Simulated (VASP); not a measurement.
# MgSe (I-4m2) in VASP: notebook, part 2 of 2

VASP 6.6.1.

## (3) Single point, PBE (uniaxial z strain -1.0%)

Input file INCAR:

```
SYSTEM = MgSe
PREC = Accurate
ENCUT = 600
EDIFF = 1E-6
ISMEAR = 0
SIGMA = 0.01
LREAL = .False.
LASPH = .True.
NELM = 120
ALGO = Normal
ISIF = 2
LWAVE = .False.
LCHARG = .False.
GGA = PE
NBANDS = 11
GGA_COMPAT = .False.
```

Input file KPOINTS:

```
regular mesh
0
Gamma
  4 4 4
  0 0 0
```

Input file POSCAR:

```
MgSe
1.0
    0.0000000000      2.9735414862      2.9438060713
    2.9735414862      0.0000000000      2.9438060713
    2.9735414862      2.9735414862      0.0000000000
Mg Se
1 1
Direct
    0.0000000000      0.0000000000      0.0000000000
    0.2500000000      0.2500000000      0.2500000000
```

Potentials or basis: VASP PAW PBE potentials, release 64 (Mg, Se).

Launch:

```
$ cat potpaw_PBE.64/Mg/POTCAR potpaw_PBE.64/Se/POTCAR > POTCAR
$ mpirun -np 1 vasp_std > vasp.out
```

OUTCAR:

```text
SYSTEM = MgSe
   PREC = Accurate
   ENCUT = 600
   EDIFF = 1E-6
   ISMEAR = 0
   LREAL = .False.
   LASPH = .True.
   NELM = 120
   ISIF = 2
   GGA = PE

 ion  position               nearest neighbor table
   1  0.000  0.000  0.000-   2 2.57   2 2.57   2 2.57   2 2.57
   2  0.250  0.250  0.250-   1 2.57   1 2.57   1 2.57   1 2.57

  LATTYP: Found a body centered tetragonal cell.
 ALAT       =     4.2052226981
 C/A-ratio  =     1.4000714267

  Lattice vectors:

 A1 = (   0.0000000000,  -2.9735414862,  -2.9438060713)
 A2 = (   0.0000000000,   2.9735414862,  -2.9438060713)
 A3 = (   2.9735414862,   0.0000000000,   2.9438060713)

Analysis of symmetry for initial positions (statically):
=====================================================================
 Subroutine PRICEL returns:
 Original cell was already a primitive cell.

 Routine SETGRP: Setting up the symmetry group for a
 body centered tetragonal supercell.

 Subroutine GETGRP returns: Found  8 space group operations
 (whereof  8 operations were pure point group operations)
 out of a pool of 16 trial point group operations.

The static configuration has the point symmetry D_2d.

Analysis of symmetry for dynamics (positions and initial velocities):
=====================================================================
 Subroutine PRICEL returns:
 Original cell was already a primitive cell.

 Routine SETGRP: Setting up the symmetry group for a
 body centered tetragonal supercell.

 Subroutine GETGRP returns: Found  8 space group operations
 (whereof  8 operations were pure point group operations)
 out of a pool of 16 trial point group operations.

The dynamic configuration has the point symmetry D_2d.

 Subroutine INISYM returns: Found  8 space group operations
 (whereof  8 operations are pure point group operations),
 and found     1 'primitive' translations

----------------------------------------------------------------------------------------

                                     Primitive cell

  volume of cell :      52.0580

  direct lattice vectors                    reciprocal lattice vectors
     0.000000000  2.973541486  2.943806071    -0.168149663  0.168149663  0.169848145
     2.973541486  0.000000000  2.943806071     0.168149663 -0.168149663  0.169848145
     2.973541486  2.973541486  0.000000000     0.168149663  0.168149663 -0.169848145

  length of vectors
     4.184249414  4.184249414  4.205222698     0.292227670  0.292227670  0.292227670

  position of ions in fractional coordinates (direct lattice)
     0.000000000  0.000000000  0.000000000
     0.250000000  0.250000000  0.250000000

  ion indices of the primitive-cell ions
   primitive index   ion index
                 1           1
                 2           2

----------------------------------------------------------------------------------------

 KPOINTS: regular mesh

Automatic generation of k-mesh.
 Grid dimensions read from file:
 generate k-points for:    4    4    4

 Generating k-lattice:

  Cartesian coordinates                     Fractional coordinates (reciprocal lattice)
[... 26 lines left out ...]
 -0.250000  0.000000  0.250000      8.000000
 -0.250000  0.500000  0.250000      4.000000
  0.500000  0.000000  0.500000      2.000000
 -0.250000  0.250000  0.500000      2.000000
   k-points           NKPTS =     13   k-points in BZ     NKDIM =     13   number of bands    NBANDS=     11
   number of dos      NEDOS =    301   number of ions     NIONS =      2
   total plane-waves  NPLWV =  46656
   dimension x,y,z NGX =    36 NGY =   36 NGZ =   36
   dimension x,y,z NGXF=    72 NGYF=   72 NGZF=   72
   ions per type =               1   1
   NGX,Y,Z   is equivalent  to a cutoff of  14.30, 14.30, 14.23 a.u.
   NGXF,Y,Z  is equivalent  to a cutoff of  28.61, 28.61, 28.46 a.u.
 SYSTEM =  MgSe
   PREC   = accura    normal or accurate (medium, high low for compatibility)
   ISTART =      0    job   : 0-new  1-cont  2-samecut
   ICHARG =      2    charge: 1-file 2-atom 10-const
   ISPIN  =      1    spin polarized calculation?
   LNONCOLLINEAR =      F non collinear calculations
   LSORBIT =      F    spin-orbit coupling
   LASPH  =      T    aspherical Exc in radial PAW
   ENCUT  =  600.0 eV  44.10 Ry    6.64 a.u.   8.36  8.36  8.40*2*pi/ulx,y,z
   NELM   =    120;   NELMIN=  2; NELMDL= -5     # of ELM steps
   EDIFF  = 0.1E-05   stopping-criterion for ELM
   LREAL  =      F    real-space projection
   EDIFFG = 0.1E-04   stopping-criterion for IOM
   NSW    =      0    number of steps for IOM
   IBRION =     -1    ionic relax: 0-MD 1-quasi-New 2-CG
   NFREE  =      0    steps in history (QN), initial steepest desc. (CG)
   ISIF   =      2    stress and relaxation
   ISYM   =      2    0-nonsym 1-usesym 2-fastsym
   POTIM  = 0.5000    time-step for ionic-motion
   TEBEG  =    0.0;   TEEND  =   0.0 temperature during run
   PSTRESS=    0.0 pullay stress
   NELECT =       8.0000    total number of electrons
   NUPDOWN=      -1.0000    fix difference up-down
   EMIN   =  10.00;   EMAX   =-10.00  energy-range for DOS
   EFERMI =   0.00;   METHOD = LEGACY
   ISMEAR =     0;   SIGMA  =   0.01  broadening in eV -4-tet -1-fermi 0-gaus
   EFERMI_NEDOS =   21; number of points for ismear=-14 and -15
   IALGO  =     38    algorithm
   IMIX   =      4    mixing-type and parameters
     AMIX     =   0.40;   BMIX     =  1.00
     AMIX_MAG =   1.60;   BMIX_MAG =  1.00
  volume/ion in A,a.u.               =      26.03       175.65
  Fermi-wavevector in a.u.,A,eV,Ry     =   0.876885  1.657072 10.461881  0.768927
  Thomas-Fermi vector in A             =   1.996757
   LORBIT       =      0    0 simple, 1 ext, 2 COOP (PROOUT), +10 PAW based schemes
   GGA     = PE    functional components
   LHFCALC =     F    Hartree Fock is set to
   AEXX    =    0.0000 exact exchange contribution
   IVDW    =     0    specifies the selected vdW correction
   LEPSILON=     F    determine dielectric tensor
   LRPA    =     F    only Hartree local field effects (RPA)
 non-spin polarized calculation
 Gauss-broadening in eV      SIGMA  =   0.01
  energy-cutoff  :      600.00
  volume of cell :       52.06
 maximum number of plane-waves:      1783
 NGX is ok and might be reduce to    36
   NGX = 17   NGY = 17   NGZ = 17

 number of electron       8.0000000 magnetization

 Free energy of the ion-electron system (eV)
  ---------------------------------------------------
  ext. energy  EPLUGINS =         0.00000000
  ---------------------------------------------------
  free energy    TOTEN  =        -7.48940279 eV

  energy without entropy =       -7.48940279  energy(sigma->0) =       -7.48940279

 E-fermi :   0.8423     XC(G=0):  -8.2131

 val. band max:        0.7613579993   @ k =   0.0000   0.0000   0.0000
 cond. band min:       3.4204390105   @ k =   0.0000   0.0000   0.0000
 fundamental gap:      2.6590810112
 Fermi energy:         0.8423114318

 k-point     1 :       0.0000    0.0000    0.0000
  band No.  band energies     occupation
      1     -10.8871      2.00000
      2       0.7342      2.00000
      3       0.7342      2.00000
      4       0.7614      2.00000
      5       3.4204      0.00000
      6       7.8710      0.00000
      7       7.8710      0.00000
      8       7.8761      0.00000
      9      10.9612      0.00000
     10      11.1274      0.00000
     11      12.4687      0.00000
[... 155 lines left out ...]
 k-point    13 :      -0.2500    0.2500    0.5000
  band No.  band energies     occupation
      1     -10.1269      2.00000
      2      -1.7644      2.00000
      3      -1.1596      2.00000
      4      -0.6724      2.00000
      5       5.9907      0.00000
      6       7.9600      0.00000
      7       8.3840      0.00000
      8       8.5051      0.00000
      9      12.2624      0.00000
     10      13.5765      0.00000
     11      14.1918      0.00000

------------------------ aborting loop because EDIFF is reached ----------------------------------------

  FORCE on cell =-STRESS in cart. coord.  units (eV):
  Direction    XX          YY          ZZ          XY          YZ          ZX
  --------------------------------------------------------------------------------------
  -------------------------------------------------------------------------------------
  Total        0.5387922      0.5387922      0.5952663      0.0000000      0.0000000      0.0000000
  in kB       16.5822966     16.5822966     18.3203877      0.0000000      0.0000000      0.0000000
  external PRESSURE =      17.1616603 kB  Pullay stress =       0.0000000 kB

 VOLUME and BASIS-vectors are now :
 -----------------------------------------------------------------------------
  energy-cutoff  :      600.00
  volume of cell :       52.06
      direct lattice vectors                 reciprocal lattice vectors
     0.000000000  2.973541486  2.943806071    -0.168149663  0.168149663  0.169848145
     2.973541486  0.000000000  2.943806071     0.168149663 -0.168149663  0.169848145
     2.973541486  2.973541486  0.000000000     0.168149663  0.168149663 -0.169848145

 POSITION                                       TOTAL-FORCE (eV/Angst)
 -----------------------------------------------------------------------------------
      0.00000      0.00000      0.00000         0.000000     -0.000000     -0.000000
      1.48677      1.48677      1.47190        -0.000000      0.000000      0.000000
 -----------------------------------------------------------------------------------
    total drift:                                0.000000      0.000000      0.000000

  FREE ENERGIE OF THE ION-ELECTRON SYSTEM (eV)
  ---------------------------------------------------
  free  energy   TOTEN  =        -7.4894027858 eV

  energy  without entropy=       -7.4894027858  energy(sigma->0) =       -7.48940279
```

Wall time 7.3 s (1 thread of AMD EPYC 9R45 (Zen 5), shared host); peak memory 0.17 GiB.

What came out:

| Quantity | Value |
| --- | --- |
| Free energy | -7.4894 eV |
| Pressure | 1.7 GPa |
| Band gap on the k mesh | 2.66 eV, direct |

Stress tensor (GPa, compression positive):
```
1.66 0.00 0.00
0.00 1.66 0.00
0.00 0.00 1.83
```

Levels at points of the mesh, in eV from the valence-band top:
```csv
k point,band 1,band 2,band 3,band 4,band 5,band 6,band 7,band 8
"(0.00, 0.00, 0.00)",-11.65,-0.03,-0.03,0.00,2.66,7.11,7.11,7.11
"(0.50, 0.00, 0.00)",-11.08,-3.26,-0.41,-0.36,4.23,6.87,6.97,8.20
"(0.50, 0.50, 0.00)",-10.88,-2.96,-1.17,-1.17,3.39,4.83,10.85,11.30
"(0.50, 0.00, 0.50)",-10.89,-3.00,-1.13,-1.12,3.41,4.90,10.75,11.23
```

Caveat: the k points lie up to 0.46 Å⁻¹ apart; the cell differs from its parent crystal (uniaxial z strain -1.0%).
